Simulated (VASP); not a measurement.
Write the native input for VASP 6.6.1 that does the following.

```
Task                   : single point
Functional             : PBE
Potentials or basis    : VASP PAW PBE potentials, release 64 (Li_sv)
Cutoff                 : 520 eV
k mesh                 : 8 × 4 × 4
Occupations            : gaussian, width 0.2 eV
Spin                   : no spin polarisation
Dipole correction      : no
Further INCAR settings : ALGO = Normal; EDIFF = 1e-07; NBANDS = 14
```

The structure of Li lies in POSCAR:

```
Li
1.0
   -0.0023093009     -3.1436942551     -0.0044832684
   -5.1774731790     -0.0045620157      0.0037918368
    0.0040028130     -0.0002479115     -4.9764738868
Li
4
Direct
   -0.2497885489     -0.0755718180     -0.0001166455
    0.2490547583      0.0750199151      0.5003936073
    0.2516094814      0.4255004246      0.0001810029
   -0.2508756908      0.5750514783      0.4995420353
```

One way to write it, as run:

INCAR

```
  PREC = Accurate
  ENCUT = 520
  EDIFF = 1E-7
  ISMEAR = 0
  SIGMA = 0.2
  LREAL = F
  LASPH = T
  NELM = 80
  ALGO = Normal
  ISIF = 2
  LWAVE = F
  LCHARG = F
  GGA = PE
  NBANDS = 14
```

KPOINTS

```
Automatic mesh
0
Gamma
  8 4 4
```

Potentials or basis: VASP PAW PBE potentials, release 64 (Li_sv).

Command:

```console
$ cat potpaw_PBE.64/Li_sv/POTCAR > POTCAR
$ mpirun -np 1 vasp_std > vasp.out
```

It gave:

The largest force is 0.008 eV/Å. The band gap on the k mesh is zero (bands 6 and 7 overlap by 2.26 eV).

Wall time 30 s on 1 thread of Intel(R) Xeon(R) Platinum 8559C (Emerald Rapids), with other jobs on the host, peak memory 0.2 GiB.
